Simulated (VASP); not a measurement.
Co: single point with LDA

The system is Co.

```
Co
1.0
     2.51224    0.00000    0.00000
    -1.25612    2.17566    0.00000
     0.00000    0.00000    3.98323
Co
2
Direct
  0.66667 0.33333 0.25986
  0.33333 0.66667 0.74014
```

```yaml
Program: VASP 6.6.1
Task: single point
Functional: LDA
Potentials_or_basis: VASP PAW LDA potentials, release 64 (Co)
Cutoff: 600 eV
k_mesh: 16 × 16 × 9
Occupations: fermi-dirac, width 0.1 eV
Spin: collinear spin, antiferromagnetic start
Starting_moments: "[2.5, -2.5] μB"
Dipole_correction: no
Further_INCAR_settings: ALGO = Normal; EDIFF = 1e-06; NBANDS = 20
```

The pressure is -27.6 GPa. The largest force is 0.512 eV/Å. The band gap on the k mesh is zero (filled and empty bands overlap) and the net moment is 0.00 μB per cell. The valence electrons inside the program's atomic spheres are Co 8.28.

Forces on the atoms (eV/Å):
```
Co   0.000  0.000 -0.512
Co   0.000  0.000  0.512
```

Stress tensor (GPa, compression positive):
```
-28.76   0.00   0.00
  0.00 -28.76   0.00
  0.00   0.00 -25.28
```

Levels at points of the mesh, in eV from the Fermi level:
Spin up:
```tsv
k point	band 6	band 7	band 8	band 9	band 10	band 11	band 12	band 13
(0.00, 0.00, 0.00)	-1.47	-1.47	-1.09	-1.09	0.11	0.11	0.29	7.09
(0.50, 0.00, 0.00)	-1.69	-1.32	0.19	0.34	0.41	1.87	3.75	9.89
```
Spin down:
| k point | band 5 | band 6 | band 7 | band 8 | band 9 | band 10 | band 11 | band 12 | band 13 | band 14 |
| --- | --- | --- | --- | --- | --- | --- | --- | --- | --- | --- |
| (0.00, 0.00, 0.00) | -1.71 | -1.47 | -1.47 | -1.09 | -1.09 | 0.11 | 0.11 | 0.29 | 7.09 | 21.75 |
| (0.50, 0.00, 0.00) | -2.03 | -1.69 | -1.32 | 0.19 | 0.34 | 0.41 | 1.87 | 3.75 | 9.89 | 10.86 |

Run time: 4.1 min on 1 thread of Oxide Virtual Turin-like Processor, with other jobs on the host, peak memory 0.24 GiB.

Caveat: the cell stands under tension; the moments typed at the start vanished in this run.
